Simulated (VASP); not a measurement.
# SiO2 in VASP: further runs

Runs on SiO2. Level: r2SCAN. Tasks: single point.

All numbers are computed with VASP 6.6.1; they aren't measurements. Logs are shortened: lines on timing, memory, paths and dates and some standing lists are left out, and cuts for length are marked.

### Step 1. The cell of the first run

The typed cell holds 9 atoms: a = 4.794 Å, b = 4.794 Å, c = 5.328 Å, α = 90.00°, β = 90.00°, γ = 120.00°.

### Step 2. Single point, r2SCAN

Contents of POSCAR:

```
SiO2
1.0
    4.7942166900      0.0000000000      0.0000000000
   -2.3971083400      4.1519123900      0.0000000000
    0.0000000000      0.0000000000      5.3284725300
O Si
6 3
Direct
    0.4090000000      0.2950000000      0.7670000000
    0.7050000000      0.1140000000      0.4336700000
    0.8860000000      0.5910000000      0.1003300000
    0.2950000000      0.4090000000      0.2330000000
    0.1140000000      0.7050000000      0.5663300000
    0.5910000000      0.8860000000      0.8996700000
    0.4560000000      0.0000000000      0.6667000000
    0.0000000000      0.4560000000      0.3333700000
    0.5440000000      0.5440000000      0.0000300000
```

Contents of INCAR.step1:

```
SYSTEM = SiO2
ALGO = Normal
EDIFF = 1E-5
ENCUT = 660
GGA = PE
GGA_COMPAT = .FALSE.
ISMEAR = -1
ISYM = 0
LASPH = .TRUE.
LCHARG = .FALSE.
LREAL = .FALSE.
LWAVE = .TRUE.
NBANDS = 34
NELM = 120
PREC = Accurate
SIGMA = 0.1
```

Contents of INCAR.step2:

```
SYSTEM = SiO2
ALGO = Normal
EDIFF = 1E-6
ENCUT = 660
GGA_COMPAT = .FALSE.
ISIF = 2
ISMEAR = -1
ISTART = 1
ISYM = 0
LASPH = .TRUE.
LCHARG = .FALSE.
LMIXTAU = .TRUE.
LREAL = .FALSE.
LWAVE = .FALSE.
METAGGA = R2SCAN
NBANDS = 34
NELM = 120
PREC = Accurate
SIGMA = 0.1
```

Contents of KPOINTS:

```
k-points
0
G
  4 4 4
  0 0 0
```

Potentials or basis: VASP PAW PBE potentials, release 64 (O, Si).

Command:

```sh
> cat potpaw_PBE.64/O/POTCAR potpaw_PBE.64/Si/POTCAR > POTCAR
> cp INCAR.step1 INCAR
> mpirun -np 1 vasp_std > vasp.out
> cp INCAR.step2 INCAR
> mpirun -np 1 vasp_std > vasp.out
```

OUTCAR:

```text
SYSTEM = SiO2
   EDIFF = 1E-6
   ENCUT = 660
   ISIF = 2
   ISMEAR = -1
   ISTART = 1
   ISYM = 0
   LASPH = .TRUE.
   LREAL = .FALSE.
   METAGGA = R2SCAN
   NELM = 120
   PREC = Accurate

 ion  position               nearest neighbor table
   1  0.409  0.295  0.767-   9 1.62   7 1.63
   2  0.705  0.114  0.434-   7 1.62   8 1.63
   3  0.886  0.591  0.100-   8 1.62   9 1.63
   4  0.295  0.409  0.233-   9 1.62   8 1.63
   5  0.114  0.705  0.566-   8 1.62   7 1.63
   6  0.591  0.886  0.900-   7 1.62   9 1.63
   7  0.456  0.000  0.667-   6 1.62   2 1.62   1 1.63   5 1.63   9 3.01   8 3.01   9 3.01   8 3.01

   8  0.000  0.456  0.333-   5 1.62   3 1.62   2 1.63   4 1.63   7 3.01   7 3.01   9 3.01   9 3.01

   9  0.544  0.544  0.000-   4 1.62   1 1.62   3 1.63   6 1.63   7 3.01   7 3.01   8 3.01   8 3.01

IMPORTANT INFORMATION: All symmetrisations will be switched off!
NOSYMM: (Re-)initialisation of all symmetry stuff for point group C_1.

----------------------------------------------------------------------------------------

                                     Primitive cell

  volume of cell :     106.0641

  direct lattice vectors                    reciprocal lattice vectors
     4.794216690  0.000000000  0.000000000     0.208584648  0.120426433  0.000000000
    -2.397108340  4.151912390  0.000000000     0.000000000  0.240852866  0.000000000
     0.000000000  0.000000000  5.328472530     0.000000000  0.000000000  0.187671044

  length of vectors
     4.794216690  4.794215774  5.328472530     0.240852820  0.240852866  0.187671044

  position of ions in fractional coordinates (direct lattice)
     0.409000000  0.295000000  0.767000000
     0.705000000  0.114000000  0.433670000
     0.886000000  0.591000000  0.100330000
     0.295000000  0.409000000  0.233000000
     0.114000000  0.705000000  0.566330000
     0.591000000  0.886000000  0.899670000
     0.456000000  0.000000000  0.666700000
     0.000000000  0.456000000  0.333370000
     0.544000000  0.544000000  0.000030000

  ion indices of the primitive-cell ions
   primitive index   ion index
                 1           1
                 2           2
                 3           3
                 4           4
                 5           5
                 6           6
                 7           7
                 8           8
                 9           9

----------------------------------------------------------------------------------------

 KPOINTS: k-points

Automatic generation of k-mesh.
 Grid dimensions read from file:
 generate k-points for:    4    4    4

 Generating k-lattice:

  Cartesian coordinates                     Fractional coordinates (reciprocal lattice)
     0.052146162  0.030106608  0.000000000     0.250000000  0.000000000  0.000000000
     0.000000000  0.060213217  0.000000000     0.000000000  0.250000000  0.000000000
     0.000000000  0.000000000  0.046917761     0.000000000  0.000000000  0.250000000

  Length of vectors
     0.060213205  0.060213217  0.046917761

  Shift w.r.t. Gamma in fractional coordinates (k-lattice)
     0.000000000  0.000000000  0.000000000

 Subroutine IBZKPT returns following result:
 ===========================================

 Found     36 irreducible k-points:

 Following reciprocal coordinates:
            Coordinates               Weight
  0.000000  0.000000  0.000000      1.000000
  0.250000  0.000000  0.000000      2.000000
  0.000000  0.250000  0.000000      2.000000
 -0.250000  0.250000  0.000000      2.000000
  0.500000  0.000000  0.000000      1.000000
  0.000000  0.500000  0.000000      1.000000
[... 16 lines left out ...]
  0.500000  0.250000  0.250000      2.000000
 -0.250000 -0.250000  0.250000      2.000000
 [... further k-points ...]
   k-points           NKPTS =     36   k-points in BZ     NKDIM =     36   number of bands    NBANDS=     34
   number of dos      NEDOS =    301   number of ions     NIONS =      9
   total plane-waves  NPLWV =  76800
   dimension x,y,z NGX =    40 NGY =   40 NGZ =   48
   dimension x,y,z NGXF=    80 NGYF=   80 NGZF=   96
   ions per type =               6   3
   NGX,Y,Z   is equivalent  to a cutoff of  13.87, 13.87, 14.98 a.u.
   NGXF,Y,Z  is equivalent  to a cutoff of  27.74, 27.74, 29.95 a.u.
 SYSTEM =  SiO2
   PREC   = accura    normal or accurate (medium, high low for compatibility)
   ISTART =      1    job   : 0-new  1-cont  2-samecut
   ICHARG =      0    charge: 1-file 2-atom 10-const
   ISPIN  =      1    spin polarized calculation?
   LNONCOLLINEAR =      F non collinear calculations
   LSORBIT =      F    spin-orbit coupling
   LASPH  =      T    aspherical Exc in radial PAW
   ENCUT  =  660.0 eV  48.51 Ry    6.96 a.u.  10.04 10.04 11.16*2*pi/ulx,y,z
   NELM   =    120;   NELMIN=  2; NELMDL=  0     # of ELM steps
   EDIFF  = 0.1E-05   stopping-criterion for ELM
   LREAL  =      F    real-space projection
   EDIFFG = 0.1E-04   stopping-criterion for IOM
   NSW    =      0    number of steps for IOM
   IBRION =     -1    ionic relax: 0-MD 1-quasi-New 2-CG
   NFREE  =      0    steps in history (QN), initial steepest desc. (CG)
   ISIF   =      2    stress and relaxation
   ISYM   =      0    0-nonsym 1-usesym 2-fastsym
   POTIM  = 0.5000    time-step for ionic-motion
   TEBEG  =    0.0;   TEEND  =   0.0 temperature during run
   PSTRESS=    0.0 pullay stress
   NELECT =      48.0000    total number of electrons
   NUPDOWN=      -1.0000    fix difference up-down
   EMIN   =  10.00;   EMAX   =-10.00  energy-range for DOS
   EFERMI =   0.00;   METHOD = LEGACY
   ISMEAR =    -1;   SIGMA  =   0.10  broadening in eV -4-tet -1-fermi 0-gaus
   EFERMI_NEDOS =   21; number of points for ismear=-14 and -15
   IALGO  =     38    algorithm
   IMIX   =      4    mixing-type and parameters
     AMIX     =   0.40;   BMIX     =  1.00
     AMIX_MAG =   1.60;   BMIX_MAG =  1.00
  volume/ion in A,a.u.               =      11.78        79.53
  Fermi-wavevector in a.u.,A,eV,Ry     =   1.256895  2.375187 21.494286  1.579785
  Thomas-Fermi vector in A             =   2.390581
   LORBIT       =      0    0 simple, 1 ext, 2 COOP (PROOUT), +10 PAW based schemes
   METAGGA = R2SCAN    functional components
   LHFCALC =     F    Hartree Fock is set to
   AEXX    =    0.0000 exact exchange contribution
   IVDW    =     0    specifies the selected vdW correction
   LEPSILON=     F    determine dielectric tensor
   LRPA    =     F    only Hartree local field effects (RPA)
 non-spin polarized calculation
  energy-cutoff  :      660.00
  volume of cell :      106.06
 maximum number of plane-waves:      4102
   NGX = 21   NGY = 21   NGZ = 23

 number of electron      48.0000002 magnetization

 Free energy of the ion-electron system (eV)
  ---------------------------------------------------
  ext. energy  EPLUGINS =         0.00000000
  ---------------------------------------------------
  free energy    TOTEN  =       -89.33916453 eV

  energy without entropy =      -89.33916453  energy(sigma->0) =      -89.33916453

 E-fermi :   3.5977     XC(G=0): -10.1479

 val. band max:        1.1718100468   @ k =   0.2500   0.2500   0.0000
 cond. band min:       7.9388436616   @ k =   0.0000   0.0000   0.0000
 fundamental gap:      6.7670336148
 Fermi energy:         3.5977085811

 k-point     1 :       0.0000    0.0000    0.0000
  band No.  band energies     occupation
      1     -19.2217      2.00000
      2     -17.6509      2.00000
      3     -17.6507      2.00000
      4     -16.9879      2.00000
      5     -16.9877      2.00000
      6     -16.9411      2.00000
[... 26 lines left out ...]
     33      14.2336      0.00000
     34      14.7641      0.00000

 k-point     2 :       0.2500    0.0000    0.0000
  band No.  band energies     occupation
      1     -19.0255      2.00000
      2     -17.8257      2.00000
      3     -17.6147      2.00000
      4     -17.0820      2.00000
      5     -17.0288      2.00000
      6     -16.9564      2.00000
[... 26 lines left out ...]
     33      14.2453      0.00000
     34      14.4985      0.00000

 k-point     3 :       0.0000    0.2500    0.0000
  band No.  band energies     occupation
      1     -19.0254      2.00000
      2     -17.8257      2.00000
      3     -17.6149      2.00000
      4     -17.0822      2.00000
      5     -17.0287      2.00000
      6     -16.9563      2.00000
[... 26 lines left out ...]
     33      14.2452      0.00000
     34      14.4985      0.00000

 k-point     4 :      -0.2500    0.2500    0.0000
  band No.  band energies     occupation
      1     -19.0255      2.00000
      2     -17.8258      2.00000
      3     -17.6147      2.00000
      4     -17.0820      2.00000
      5     -17.0288      2.00000
      6     -16.9564      2.00000
[... 26 lines left out ...]
     33      14.2452      0.00000
     34      14.4985      0.00000

 k-point     5 :       0.5000    0.0000    0.0000
  band No.  band energies     occupation
      1     -18.6816      2.00000
      2     -18.1848      2.00000
      3     -17.5734      2.00000
      4     -17.1270      2.00000
      5     -17.0612      2.00000
      6     -16.9954      2.00000
[... 621 lines left out ...]
 k-point    22 :      -0.2500    0.5000    0.2500
  band No.  band energies     occupation
      1     -18.6345      2.00000
      2     -18.1613      2.00000
      3     -17.6430      2.00000
      4     -17.1251      2.00000
      5     -17.0806      2.00000
      6     -17.0027      2.00000
[... 26 lines left out ...]
     33      13.8723      0.00000
     34      14.2095      0.00000

 k-point    23 :       0.5000    0.2500    0.2500
  band No.  band energies     occupation
      1     -18.6345      2.00000
      2     -18.1616      2.00000
      3     -17.6423      2.00000
      4     -17.1256      2.00000
      5     -17.0811      2.00000
      6     -17.0021      2.00000
[... 26 lines left out ...]
     33      13.8724      0.00000
     34      14.2094      0.00000

 k-point    24 :      -0.2500   -0.2500    0.2500
  band No.  band energies     occupation
      1     -18.6345      2.00000
      2     -18.1612      2.00000
      3     -17.6430      2.00000
      4     -17.1252      2.00000
      5     -17.0805      2.00000
      6     -17.0026      2.00000
[... 26 lines left out ...]
     33      13.8724      0.00000
     34      14.2095      0.00000

 [... further k-points ...]

------------------------ aborting loop because EDIFF is reached ----------------------------------------

  FORCE on cell =-STRESS in cart. coord.  units (eV):
  Direction    XX          YY          ZZ          XY          YZ          ZX
  --------------------------------------------------------------------------------------
  -------------------------------------------------------------------------------------
  Total       -0.9978030     -0.9959935      0.6659684      0.0000605      0.0011293     -0.0007124
  in kB      -15.0725532    -15.0452195     10.0599459      0.0009141      0.0170582     -0.0107608
  external PRESSURE =      -6.6859423 kB  Pullay stress =       0.0000000 kB

 VOLUME and BASIS-vectors are now :
 -----------------------------------------------------------------------------
  energy-cutoff  :      660.00
  volume of cell :      106.06
      direct lattice vectors                 reciprocal lattice vectors
     4.794216690  0.000000000  0.000000000     0.208584648  0.120426433  0.000000000
    -2.397108340  4.151912390  0.000000000     0.000000000  0.240852866  0.000000000
     0.000000000  0.000000000  5.328472530     0.000000000  0.000000000  0.187671044

 POSITION                                       TOTAL-FORCE (eV/Angst)
 -----------------------------------------------------------------------------------
      1.25369      1.22481      4.08694         0.296271     -0.497779     -0.100331
      3.10665      0.47332      2.31080         0.282891      0.505507     -0.100230
      2.83098      2.45378      0.53461        -0.578624     -0.008195     -0.099337
      0.43388      1.69813      1.24153        -0.584624      0.006329      0.106403
     -1.14342      2.92710      3.01767         0.297808      0.503783      0.107305
      0.70954      3.67859      4.79387         0.286457     -0.509097      0.105925
      2.18616      0.00000      3.55249        -0.516164      0.000320     -0.006075
     -1.09308      1.89327      1.77635         0.257469     -0.447432     -0.008085
      1.30403      2.25864      0.00016         0.258516      0.446563     -0.005574
 -----------------------------------------------------------------------------------
    total drift:                               -0.000004     -0.000003      0.000002

  FREE ENERGIE OF THE ION-ELECTRON SYSTEM (eV)
  ---------------------------------------------------
  free  energy   TOTEN  =       -89.3391645260 eV

  energy  without entropy=      -89.3391645259  energy(sigma->0) =      -89.33916453
```

Run time: 12 min. Hardware: 1 thread of Oxide Virtual Turin-like, shared host; peak memory 0.32 GiB.

Results:

- Free energy: -89.3392 eV
- Pressure: -0.7 GPa
- Largest force: 0.595 eV/Å
- Band gap on the k mesh: 6.77 eV (least direct gap 6.92 eV)

Forces in eV/Å, atoms in the order of the input:
```
O    0.296 -0.498 -0.100
O    0.283  0.506 -0.100
O   -0.579 -0.008 -0.099
O   -0.585  0.006  0.106
O    0.298  0.504  0.107
O    0.286 -0.509  0.106
Si  -0.516  0.000 -0.006
Si   0.257 -0.447 -0.008
Si   0.259  0.447 -0.006
```

Stress tensor (GPa, compression positive):
```
-1.51  0.00  0.00
 0.00 -1.50  0.00
 0.00  0.00  1.01
```

Caveat: the PAW data sets were made with another functional, which shifts forces and pressure a little.

### Step 3. Single point, r2SCAN

POSCAR is that of step 2.

Contents of INCAR.step1:

```
ALGO = Normal
EDIFF = 1E-5
ENCUT = 660
GGA = PE
GGA_COMPAT = F
ISMEAR = -1
LASPH = T
LCHARG = F
LREAL = F
LWAVE = T
NBANDS = 34
NELM = 120
PREC = Accurate
SIGMA = 0.1
```

Contents of INCAR.step2:

```
ALGO = Normal
EDIFF = 1E-6
ENCUT = 660
GGA_COMPAT = F
ISIF = 2
ISMEAR = -1
ISTART = 1
LASPH = T
LCHARG = T
LELF = T
LMIXTAU = T
LREAL = F
LVHAR = T
LWAVE = F
METAGGA = R2SCAN
NBANDS = 34
NELM = 120
PREC = Accurate
SIGMA = 0.1
```

Contents of KPOINTS:

```
k-points
0
Gamma
  4 4 4
```

Potentials or basis: VASP PAW PBE potentials, release 64 (O, Si).

Command:

```sh
> cat potpaw_PBE.64/O/POTCAR potpaw_PBE.64/Si/POTCAR > POTCAR
> cp INCAR.step1 INCAR
> mpirun -np 1 vasp_std > vasp.out
> cp INCAR.step2 INCAR
> mpirun -np 1 vasp_std > vasp.out
```

Run time: 15 min. Hardware: 1 thread of Oxide Virtual Turin-like, shared host; peak memory 0.32 GiB.

It converged, with:

| Item | Value |
| --- | --- |
| Free energy | -89.3392 eV |
| Pressure | -0.7 GPa |
| Largest force | 0.595 eV/Å |
| Band gap on the k mesh | 6.77 eV (least direct gap 6.92 eV) |

Forces in eV/Å, atoms in the order of the input:
```
O    0.296 -0.498 -0.100
O    0.283  0.506 -0.100
O   -0.579 -0.008 -0.099
O   -0.585  0.006  0.106
O    0.298  0.504  0.107
O    0.286 -0.509  0.106
Si  -0.516  0.000 -0.006
Si   0.257 -0.447 -0.008
Si   0.259  0.447 -0.006
```

Stress tensor (GPa, compression positive):
```
-1.51  0.00  0.00
 0.00 -1.50  0.00
 0.00  0.00  1.01
```

Levels at points of the mesh, in eV from the valence-band top:
| k point | band 22 | band 23 | band 24 | band 25 | band 26 | band 27 |
| --- | --- | --- | --- | --- | --- | --- |
| (0.00, 0.00, 0.00) | -1.00 | -0.15 | -0.15 | 6.77 | 10.13 | 10.13 |
| (0.50, 0.00, 0.00) | -0.59 | -0.29 | -0.02 | 9.31 | 9.99 | 10.43 |
| (0.00, 0.50, 0.00) | -0.59 | -0.29 | -0.02 | 9.31 | 9.99 | 10.43 |
| (0.50, 0.50, 0.00) | -0.59 | -0.29 | -0.02 | 9.31 | 9.99 | 10.43 |
| (0.00, 0.00, 0.50) | -0.44 | -0.44 | -0.05 | 8.85 | 8.85 | 10.02 |
| (0.50, 0.00, 0.50) | -0.87 | -0.56 | -0.10 | 9.87 | 10.36 | 10.61 |
| (0.00, 0.50, 0.50) | -0.87 | -0.56 | -0.10 | 9.87 | 10.36 | 10.61 |
| (0.50, 0.50, 0.50) | -0.87 | -0.56 | -0.10 | 9.87 | 10.36 | 10.61 |

Caveat: the PAW data sets were made with another functional, which shifts forces and pressure a little.

### Step 4. Single point, r2SCAN

POSCAR is that of step 3.

Contents of INCAR.step1:

```
SYSTEM = SiO2
ALGO     = Normal         ! electronic algorithm
EDIFF    = 1E-5           ! SCF threshold, eV
ENCUT    = 660            ! plane-wave cutoff, eV
GGA      = PE             ! functional
GGA_COMPAT= .FALSE.      
ISMEAR   = -1             ! smearing method
LASPH    = .TRUE.         ! aspherical terms in the spheres
LCHARG   = .FALSE.        ! write CHGCAR
LREAL    = .FALSE.        ! projectors in reciprocal space
LWAVE    = .TRUE.         ! write WAVECAR
NBANDS   = 34             ! bands
NELM     = 120            ! most SCF steps
PREC     = Accurate       ! precision mode
SIGMA    = 0.1            ! smearing width, eV
```

Contents of INCAR.step2:

```
SYSTEM = SiO2
ALGO     = Normal         ! electronic algorithm
EDIFF    = 1E-6           ! SCF threshold, eV
ENCUT    = 660            ! plane-wave cutoff, eV
GGA_COMPAT= .FALSE.      
ISIF     = 2              ! what is computed and relaxed
ISMEAR   = -1             ! smearing method
ISTART   = 1            
LASPH    = .TRUE.         ! aspherical terms in the spheres
LCHARG   = .FALSE.        ! write CHGCAR
LMIXTAU  = .TRUE.       
LREAL    = .FALSE.        ! projectors in reciprocal space
LWAVE    = .FALSE.        ! write WAVECAR
METAGGA  = R2SCAN         ! meta-GGA
NBANDS   = 34             ! bands
NELM     = 120            ! most SCF steps
PREC     = Accurate       ! precision mode
SIGMA    = 0.1            ! smearing width, eV
```

Contents of KPOINTS:

```
k-points
0
G
  4 4 4
  0 0 0
```

Command:

```sh
> cat potpaw_PBE.64/O/POTCAR potpaw_PBE.64/Si/POTCAR > POTCAR
> cp INCAR.step1 INCAR
> mpirun -np 1 vasp_std > vasp.out
> cp INCAR.step2 INCAR
> mpirun -np 1 vasp_std > vasp.out
```

It took 13 min on 1 thread of Oxide Virtual Turin-like, shared host; peak memory 0.32 GiB.

The run converged. Its results:

```yaml
Free_energy: -89.3392 eV
Pressure: -0.7 GPa
Largest_force: 0.595 eV/Å
Band_gap_on_the_k_mesh: 6.77 eV (least direct gap 6.92 eV)
```

Forces in eV/Å, atoms in the order of the input:
```
O    0.296 -0.498 -0.100
O    0.283  0.506 -0.100
O   -0.579 -0.008 -0.099
O   -0.585  0.006  0.106
O    0.298  0.504  0.107
O    0.286 -0.509  0.106
Si  -0.516  0.000 -0.006
Si   0.257 -0.447 -0.008
Si   0.259  0.447 -0.006
```

Stress tensor (GPa, compression positive):
```
-1.51  0.00  0.00
 0.00 -1.50  0.00
 0.00  0.00  1.01
```

Levels at points of the mesh, in eV from the valence-band top:
```csv
k point,band 20,band 21,band 22,band 23,band 24,band 25,band 26,band 27,band 28,band 29
"(0.00, 0.00, 0.00)",-1.13,-1.00,-1.00,-0.15,-0.15,6.77,10.13,10.13,11.20,11.20
"(0.50, 0.00, 0.00)",-1.05,-0.90,-0.59,-0.29,-0.02,9.31,9.99,10.43,10.44,11.82
"(0.00, 0.50, 0.00)",-1.05,-0.90,-0.59,-0.29,-0.02,9.31,9.99,10.43,10.44,11.82
"(0.50, 0.50, 0.00)",-1.05,-0.90,-0.59,-0.29,-0.02,9.31,9.99,10.43,10.44,11.81
"(0.00, 0.00, 0.50)",-1.27,-1.23,-0.44,-0.44,-0.05,8.85,8.85,10.02,10.51,10.51
"(0.50, 0.00, 0.50)",-0.96,-0.95,-0.87,-0.56,-0.10,9.87,10.36,10.61,10.86,11.00
"(0.00, 0.50, 0.50)",-0.96,-0.95,-0.87,-0.56,-0.10,9.87,10.36,10.61,10.86,11.00
"(0.50, 0.50, 0.50)",-0.96,-0.95,-0.87,-0.56,-0.10,9.87,10.36,10.61,10.86,11.00
```

Caveat: the PAW data sets were made with another functional, which shifts forces and pressure a little. A k mesh can miss the band edges.
